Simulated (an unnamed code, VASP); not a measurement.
SnSe2: VASP beside the unnamed code

POSCAR

```
SnSe2
1.0
    3.7253506185      0.0000000000      0.0000000000
   -1.8626753093      3.3260291481      0.0000000000
    0.0000000000      0.0000000000      6.5233023644
Sn Se
1 2
Direct
    0.0000000000      0.0000000000      0.0000000000
    0.3333333333      0.6666666667      0.2412719747
    0.6666666667      0.3333333333      0.7587280253
```

File INCAR.step1:

```
  PREC = Accurate
  ENCUT = 520
  ISMEAR = 0
  SIGMA = 0.05
  LREAL = F
  LASPH = T
  NELM = 60
  NBANDS = 20
  GGA = PE
  ALGO = Normal
  EDIFF = 1E-4
  LWAVE = T
  LCHARG = F
```

The input INCAR.step2:

```
  PREC = Accurate
  ENCUT = 520
  EDIFF = 1E-7
  ISMEAR = 0
  SIGMA = 0.05
  LREAL = F
  LASPH = T
  NELM = 60
  ALGO = Normal
  ISIF = 2
  LWAVE = F
  LCHARG = F
  METAGGA = R2SCAN
  LMIXTAU = T
  NBANDS = 20
  ISTART = 1
```

The input KPOINTS:

```
regular mesh
0
Gamma
  12 12 4
```

Input for the unnamed code:

```yaml
crystal:
  lattice:
    - [3.7253506185, 0.0, 0.0]
    - [-1.8626753093, 3.3260291481, 0.0]
    - [0.0, 0.0, 6.5233023644]
  atoms:
    - { symbol: Sn, position: [0.0, 0.0, 0.0] }
    - { symbol: Se, position: [0.3333333333, 0.6666666667, 0.2412719747] }
    - { symbol: Se, position: [0.6666666667, 0.3333333333, 0.7587280253] }
basis:
  ecutwfc: 500
kpoints:
  mp_grid: { grid: [12, 12, 4] }
hamiltonian:
  xc: r2scan
scf:
  occupations: { method: gaussian, width: 0.05 }
output:
  forces: true
  stress: true
  eigenvalues: true
```

Change from the starting cell: strain -0.0300 x Voigt [1, 0, 0, 0, 0, 0], atoms carried along.

Alike in both runs: task single point; functional r2SCAN; k mesh 12 × 12 × 4; occupations gaussian, width 0.05 eV; no spin polarisation.

```csv
,VASP,unnamed code
version,VASP 6.6.1,unnamed code
potentials or method,"VASP PAW PBE potentials, release 64 (Sn_d, Se)","scalar-relativistic, plane waves, PAW"
plane-wave cutoff (eV),520,500
valence electrons in the cell,26,46
```

```tsv
	VASP	unnamed code	unnamed code less VASP
gap on the k mesh at the Fermi level (eV)	0.88	0.88	-0.004
least direct gap on the mesh (eV)	1.50	1.50	-0.002
pressure (GPa)	2.3	2.2	-0.06
traceless stress, the component that is largest in VASP (GPa)	1.80	1.79	-0.005
rms of the force components (eV/Å)	0.098	0.091	-0.0068
```

VASP's potentials were made for PBE, not for r2SCAN. Atom by atom the forces differ by 0.007 eV/Å (rms over components). VASP's potentials hold 26 valence electrons a cell and the unnamed code's 46, so a difference there can come from the potentials and not from the codes.

Time and hardware:

|  | VASP | unnamed code |
| --- | --- | --- |
| wall time | not given | 42 s |
| run on | 1 core | 1 thread |
| processor | Intel Xeon 8259CL | Arm Neoverse V2 |
| launch command | `mpirun -np 1 vasp_std > vasp.out` | `dft run input.yaml --threads 1 --pin off --max-ram 2560MiB --backend cpu --events-out ev --progress --plain --runs-dir out` |

Each time is that of a single run on a shared host, so it is rough. A run may also have computed things that aren't shown. The unnamed code was a development build.
